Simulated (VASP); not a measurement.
# Fe (Im-3m) in VASP: notebook

Fe is run at these levels: revPBE; tasks: single point, relaxation of cell and atoms.

Everything below comes from runs of VASP 6.6.1. Logs are shortened: lines on timing, memory, paths and dates and some standing lists are left out, and cuts for length are marked.

## 1. The cell of the first run

Symmetry: Im-3m, No. 229, cubic system. Conventional cell: a = 2.774 Å, b = 2.774 Å, c = 2.774 Å, α = 90.00°, β = 90.00°, γ = 90.00°. Within 3.2 Å of Fe (site symmetry m-3m) lie 14 Fe at 2.40 to 2.77 Å.

## 2. Single point, revPBE, collinear spin, ferromagnetic start

INCAR

```
SYSTEM = Fe
PREC = Accurate ; ENCUT = 600
EDIFF = 1E-6 ; ISMEAR = -1
SIGMA = 0.02 ; LREAL = .False.
LASPH = .True. ; NELM = 200
ALGO = Normal ; ISIF = 2
LWAVE = .False. ; LCHARG = .False.
ISPIN = 2 ; MAGMOM = 3.5
LORBIT = 11 ; LMAXMIX = 4
GGA = RE ; NBANDS = 14
GGA_COMPAT = .False.
```

KPOINTS

```
Automatic mesh
0
Gamma
  13 13 13
  0.5 0.5 0.5
```

POSCAR

```
Fe
1.0
   -1.3868927362      1.3868927362      1.3868927362
    1.3868927362     -1.3868927362      1.3868927362
    1.3868927362      1.3868927362     -1.3868927362
Fe
1
Direct
    0.0000000000      0.0000000000      0.0000000000
```

Potentials or basis: VASP PAW PBE potentials, release 64 (Fe).

Launch:

```sh
cat potpaw_PBE.64/Fe/POTCAR > POTCAR
mpirun -np 1 vasp_std > vasp.out
```

OUTCAR:

```text
SYSTEM = Fe
   PREC = Accurate
   ENCUT = 600
   EDIFF = 1E-6
   ISMEAR = -1
   LREAL = .False.
   LASPH = .True.
   NELM = 200
   ISIF = 2
   ISPIN = 2
   LORBIT = 11
   GGA = RE

 ion  position               nearest neighbor table
   1  0.000  0.000  0.000-

  LATTYP: Found a body centered cubic cell.
 ALAT       =     2.7737854724

  Lattice vectors:

 A1 = (  -1.3868927362,   1.3868927362,   1.3868927362)
 A2 = (   1.3868927362,  -1.3868927362,   1.3868927362)
 A3 = (   1.3868927362,   1.3868927362,  -1.3868927362)

Analysis of symmetry for initial positions (statically):
=====================================================================
 Subroutine PRICEL returns:
 Original cell was already a primitive cell.

 Routine SETGRP: Setting up the symmetry group for a
 body centered cubic supercell.

 Subroutine GETGRP returns: Found 48 space group operations
 (whereof 48 operations were pure point group operations)
 out of a pool of 48 trial point group operations.

The static configuration has the point symmetry O_h .

Analysis of symmetry for dynamics (positions and initial velocities):
=====================================================================
 Subroutine PRICEL returns:
 Original cell was already a primitive cell.

 Routine SETGRP: Setting up the symmetry group for a
 body centered cubic supercell.

 Subroutine GETGRP returns: Found 48 space group operations
 (whereof 48 operations were pure point group operations)
 out of a pool of 48 trial point group operations.

The dynamic configuration has the point symmetry O_h .

Analysis of structural, dynamic, and magnetic symmetry:
=====================================================================
 Subroutine PRICEL returns:
 Original cell was already a primitive cell.

 Routine SETGRP: Setting up the symmetry group for a
 body centered cubic supercell.

 Subroutine GETGRP returns: Found 48 space group operations
 (whereof 48 operations were pure point group operations)
 out of a pool of 48 trial point group operations.

The overall configuration has the point symmetry O_h .

 Subroutine INISYM returns: Found 48 space group operations
 (whereof 48 operations are pure point group operations),
 and found     1 'primitive' translations

----------------------------------------------------------------------------------------

                                     Primitive cell

  volume of cell :      10.6706

  direct lattice vectors                    reciprocal lattice vectors
    -1.386892736  1.386892736  1.386892736     0.000000000  0.360518147  0.360518147
     1.386892736 -1.386892736  1.386892736     0.360518147  0.000000000  0.360518147
     1.386892736  1.386892736 -1.386892736     0.360518147  0.360518147  0.000000000

  length of vectors
     2.402168684  2.402168684  2.402168684     0.509849654  0.509849654  0.509849654

  position of ions in fractional coordinates (direct lattice)
     0.000000000  0.000000000  0.000000000

  ion indices of the primitive-cell ions
   primitive index   ion index
                 1           1

----------------------------------------------------------------------------------------

 KPOINTS: Automatic mesh

Automatic generation of k-mesh.
 Grid dimensions read from file:
 generate k-points for:   13   13   13

 Generating k-lattice:

  Cartesian coordinates                     Fractional coordinates (reciprocal lattice)
     0.000000000  0.027732165  0.027732165     0.076923077  0.000000000  0.000000000
     0.027732165  0.000000000  0.027732165     0.000000000  0.076923077  0.000000000
     0.027732165  0.027732165  0.000000000     0.000000000  0.000000000  0.076923077

  Length of vectors
     0.039219204  0.039219204  0.039219204

  Shift w.r.t. Gamma in fractional coordinates (k-lattice)
     0.500000000  0.500000000  0.500000000

 Subroutine IBZKPT returns following result:
 ===========================================

 Found     84 irreducible k-points:

 Following reciprocal coordinates:
            Coordinates               Weight
  0.038462  0.038462  0.038462      8.000000
  0.115385  0.038462  0.038462     24.000000
  0.192308  0.038462  0.038462     24.000000
  0.269231  0.038462  0.038462     24.000000
  0.346154  0.038462  0.038462     24.000000
  0.423077  0.038462  0.038462     24.000000
[... 16 lines left out ...]
 -0.346154  0.346154  0.038462     24.000000
 -0.269231  0.346154  0.038462     48.000000
 [... further k-points ...]
   k-points           NKPTS =     84   k-points in BZ     NKDIM =     84   number of bands    NBANDS=     14
   number of dos      NEDOS =    301   number of ions     NIONS =      1
   total plane-waves  NPLWV =   8000
   dimension x,y,z NGX =    20 NGY =   20 NGZ =   20
   dimension x,y,z NGXF=    40 NGYF=   40 NGZF=   40
   ions per type =               1
   NGX,Y,Z   is equivalent  to a cutoff of  13.84, 13.84, 13.84 a.u.
   NGXF,Y,Z  is equivalent  to a cutoff of  27.68, 27.68, 27.68 a.u.
 SYSTEM =  Fe
   PREC   = accura    normal or accurate (medium, high low for compatibility)
   ISTART =      0    job   : 0-new  1-cont  2-samecut
   ICHARG =      2    charge: 1-file 2-atom 10-const
   ISPIN  =      2    spin polarized calculation?
   LNONCOLLINEAR =      F non collinear calculations
   LSORBIT =      F    spin-orbit coupling
   LASPH  =      T    aspherical Exc in radial PAW
   ENCUT  =  600.0 eV  44.10 Ry    6.64 a.u.   4.80  4.80  4.80*2*pi/ulx,y,z
   NELM   =    200;   NELMIN=  2; NELMDL= -5     # of ELM steps
   EDIFF  = 0.1E-05   stopping-criterion for ELM
   LREAL  =      F    real-space projection
   EDIFFG = 0.1E-04   stopping-criterion for IOM
   NSW    =      0    number of steps for IOM
   IBRION =     -1    ionic relax: 0-MD 1-quasi-New 2-CG
   NFREE  =      0    steps in history (QN), initial steepest desc. (CG)
   ISIF   =      2    stress and relaxation
   ISYM   =      2    0-nonsym 1-usesym 2-fastsym
   POTIM  = 0.5000    time-step for ionic-motion
   TEBEG  =    0.0;   TEEND  =   0.0 temperature during run
   PSTRESS=    0.0 pullay stress
   NELECT =       8.0000    total number of electrons
   NUPDOWN=      -1.0000    fix difference up-down
   EMIN   =  10.00;   EMAX   =-10.00  energy-range for DOS
   EFERMI =   0.00;   METHOD = LEGACY
   ISMEAR =    -1;   SIGMA  =   0.02  broadening in eV -4-tet -1-fermi 0-gaus
   EFERMI_NEDOS =   21; number of points for ismear=-14 and -15
   IALGO  =     38    algorithm
   IMIX   =      4    mixing-type and parameters
     AMIX     =   0.40;   BMIX     =  1.00
     AMIX_MAG =   1.60;   BMIX_MAG =  1.00
  volume/ion in A,a.u.               =      10.67        72.01
  Fermi-wavevector in a.u.,A,eV,Ry     =   1.487220  2.810439 30.093693  2.211824
  Thomas-Fermi vector in A             =   2.600408
   LORBIT       =     11    0 simple, 1 ext, 2 COOP (PROOUT), +10 PAW based schemes
   GGA     = RE    functional components
   LHFCALC =     F    Hartree Fock is set to
   AEXX    =    0.0000 exact exchange contribution
   IVDW    =     0    specifies the selected vdW correction
   LEPSILON=     F    determine dielectric tensor
   LRPA    =     F    only Hartree local field effects (RPA)
 spin polarized calculation
  energy-cutoff  :      600.00
  volume of cell :       10.67
 maximum number of plane-waves:       370
   NGX =  9   NGY =  9   NGZ =  9

 number of electron       7.9999997 magnetization       2.1683056

 Free energy of the ion-electron system (eV)
  ---------------------------------------------------
  ext. energy  EPLUGINS =         0.00000000
  ---------------------------------------------------
  free energy    TOTEN  =        -7.80832042 eV

  energy without entropy =       -7.80714380  energy(sigma->0) =       -7.80773211

 E-fermi :   6.6390     XC(G=0): -13.4121

 val. band max:        6.6358346056   @ k =  -0.2692   0.2692   0.1923
 cond. band min:       6.6430003901   @ k =   0.5000   0.5000   0.2692
 fundamental gap:      0.0071657845
 Fermi energy:         6.6389649590

 spin component 1

 k-point     1 :       0.0385    0.0385    0.0385
  band No.  band energies     occupation
      1      -1.8334      1.00000
      2       4.0496      1.00000
      3       4.0496      1.00000
      4       4.3842      1.00000
      5       5.4365      1.00000
      6       5.4365      1.00000
      7      30.6087      0.00000
      8      30.6087      0.00000
      9      32.5481      0.00000
     10      36.3004      0.00000
     11      37.9735      0.00000
     12      37.9735      0.00000
     13      39.8598      0.00000
     14      39.8598      0.00000
[... 375 lines left out ...]
 k-point    24 :      -0.2692    0.3462    0.0385
  band No.  band energies     occupation
      1       1.1367      1.00000
      2       3.4047      1.00000
      3       3.8952      1.00000
      4       5.2168      1.00000
      5       5.8211      1.00000
      6       6.3228      1.00000
      7      20.6474      0.00000
      8      25.3996      0.00000
      9      29.3827      0.00000
     10      32.4891      0.00000
     11      36.3550      0.00000
     12      38.3682      0.00000
     13      46.0417      0.00000
     14      47.3483      0.00000

 [... further k-points ...]

 spin component 2

 k-point     1 :       0.0385    0.0385    0.0385
  band No.  band energies     occupation
      1      -1.6621      1.00000
      2       5.9511      1.00000
      3       5.9512      1.00000
      4       6.3236      1.00000
      5       8.1990      0.00000
      6       8.1991      0.00000
      7      30.6013      0.00000
      8      30.6013      0.00000
      9      32.2868      0.00000
     10      37.1817      0.00000
     11      38.2367      0.00000
     12      38.2368      0.00000
     13      40.5555      0.00000
     14      40.5555      0.00000
[... 375 lines left out ...]
 k-point    24 :      -0.2692    0.3462    0.0385
  band No.  band energies     occupation
      1       1.6480      1.00000
      2       5.1817      1.00000
      3       5.5135      1.00000
      4       7.6553      0.00000
      5       8.2367      0.00000
      6       8.6853      0.00000
      7      21.4394      0.00000
      8      25.8126      0.00000
      9      29.8169      0.00000
     10      32.8971      0.00000
     11      36.7499      0.00000
     12      38.7959      0.00000
     13      46.2513      0.00000
     14      47.8137      0.00000

 [... further k-points ...]

------------------------ aborting loop because EDIFF is reached ----------------------------------------

  FORCE on cell =-STRESS in cart. coord.  units (eV):
  Direction    XX          YY          ZZ          XY          YZ          ZX
  --------------------------------------------------------------------------------------
  -------------------------------------------------------------------------------------
  Total        1.2918832      1.2918832      1.2918832     -0.0000000      0.0000000     -0.0000000
  in kB      193.9747609    193.9747609    193.9747609     -0.0000000      0.0000000     -0.0000000
  external PRESSURE =     193.9747609 kB  Pullay stress =       0.0000000 kB

 VOLUME and BASIS-vectors are now :
 -----------------------------------------------------------------------------
  energy-cutoff  :      600.00
  volume of cell :       10.67
      direct lattice vectors                 reciprocal lattice vectors
    -1.386892736  1.386892736  1.386892736     0.000000000  0.360518147  0.360518147
     1.386892736 -1.386892736  1.386892736     0.360518147  0.000000000  0.360518147
     1.386892736  1.386892736 -1.386892736     0.360518147  0.360518147  0.000000000

 POSITION                                       TOTAL-FORCE (eV/Angst)
 -----------------------------------------------------------------------------------
      0.00000      0.00000      0.00000        -0.000000      0.000000      0.000000
 -----------------------------------------------------------------------------------
    total drift:                               -0.000000      0.000000      0.000000

  FREE ENERGIE OF THE ION-ELECTRON SYSTEM (eV)
  ---------------------------------------------------
  free  energy   TOTEN  =        -7.8083204199 eV

  energy  without entropy=       -7.8071438028  energy(sigma->0) =       -7.80773211

 total charge

# of ion       s       p       d       tot
------------------------------------------
    1        0.516   0.601   6.288   7.404

 magnetization (x)

# of ion       s       p       d       tot
------------------------------------------
    1       -0.014  -0.057   2.224   2.153
```

It took 33 s on 1 thread of Intel Xeon 8481C, shared host; peak memory 0.15 GiB.

What came out:

```
Free energy                                           : -7.8083 eV
Pressure                                              : 19.4 GPa
Net moment                                            : 2.17 μB per cell
Site moments                                          : Fe +2.15 μB
Valence electrons inside the program's atomic spheres : Fe 7.40
```

Levels at points of the mesh, in eV from the Fermi level:
Spin up:
```csv
k point,band 2,band 3,band 4,band 5,band 6,band 7,band 8,band 9
"(0.50, 0.50, 0.50)",-5.30,0.14,0.14,0.14,10.36,10.36,10.36,16.24
```
Spin down:
```tsv
k point	band 1	band 2	band 3	band 4	band 5	band 6
(0.50, 0.50, 0.50)	-3.49	-3.49	2.34	2.34	2.34	10.63
```

Caveat: the cell stands under pressure; the PAW data sets were made with another functional, which shifts forces and pressure a little.

## 3. Relaxation of cell and atoms, revPBE, collinear spin, ferromagnetic start, target pressure 40 GPa, at which the enthalpy is minimised

This run uses another cell than the first one, of 12.02 Å³/atom.

INCAR

```
SYSTEM = Fe
PREC = Accurate
ENCUT = 600
EDIFF = 1E-7
ISMEAR = -1
SIGMA = 0.02
LREAL = .False.
LASPH = .True.
NELM = 200
ALGO = Normal
ISIF = 3
LWAVE = .False.
LCHARG = .False.
ISPIN = 2
MAGMOM = 3.5
LORBIT = 11
LMAXMIX = 4
GGA = RE
IBRION = 2
NSW = 80
EDIFFG = -0.01
PSTRESS = 400.0
GGA_COMPAT = .False.
NELMIN = 4
```

KPOINTS is that of step 2.

POSCAR

```
Fe
1.0
   -1.4430000000      1.4430000000      1.4430000000
    1.4430000000     -1.4430000000      1.4430000000
    1.4430000000      1.4430000000     -1.4430000000
Fe
1
Direct
    0.0000000000      0.0000000000      0.0000000000
```

Potentials or basis: VASP PAW PBE potentials, release 64 (Fe).

Launch:

```sh
cat potpaw_PBE.64/Fe/POTCAR > POTCAR
mpirun -np 1 vasp_std > vasp.out
```

It took 88 s on 1 thread of Intel Xeon 8481C, shared host; peak memory 0.16 GiB.

The run converged. Its results:

| Item | Value |
| --- | --- |
| Free energy | -7.6728 eV |
| Relaxed volume | 9.93 Å³/atom |
| Relaxed cell | a = 2.345 Å, b = 2.345 Å, c = 2.345 Å, α = 109.47°, β = 109.47°, γ = 109.47° |
| Space group after relaxing (to 0.1 Å) | Im-3m (No. 229) |
| Energy change on relaxing (the run minimises the enthalpy) | +180.1 meV/atom |
| Ionic steps | 5 |
| Pressure after relaxing | 40.1 GPa |
| Band gap on the k mesh | zero (filled and empty bands overlap) |
| Net moment | 1.98 μB per cell |
| Site moments | Fe +1.95 μB |
| Valence electrons inside the program's atomic spheres | Fe 7.59 |

Step by step:
```csv
step,energy change (eV),largest force (eV/Å),pressure (GPa),volume (Å³)
1,0.0000,0.0000,-5.95,12.02
2,2.6797,0.0000,299.07,6.96
3,0.1302,0.0000,33.53,10.14
4,0.1578,0.0000,37.18,10.02
5,0.1801,0.0000,40.10,9.93
```

Final structure:
```
Fe
1.0
    -1.35385    1.35385    1.35385
     1.35385   -1.35385    1.35385
     1.35385    1.35385   -1.35385
Fe
1
Direct
  0.00000 0.00000 0.00000
```

Levels at points of the mesh, in eV from the Fermi level:
Spin up:
```
           k point  band 2  band 3  band 4  band 5  band 6  band 7  band 8  band 9
(0.50, 0.50, 0.50)   -5.76    0.37    0.37    0.37   10.95   10.95   10.95   17.08
```
Spin down:
```tsv
k point	band 1	band 2	band 3	band 4	band 5	band 6	band 7
(0.50, 0.50, 0.50)	-4.06	-4.06	2.32	2.32	2.32	11.20	11.20
```

Caveat: the cell is relaxed towards a set pressure, so the run minimises the enthalpy, not the energy; the volume moved by over 15 % at a fixed basis, so the end points are rough; the PAW data sets were made with another functional, which shifts forces and pressure a little.

The gap in the log of VASP goes by the Fermi energy; the results here count the filled bands.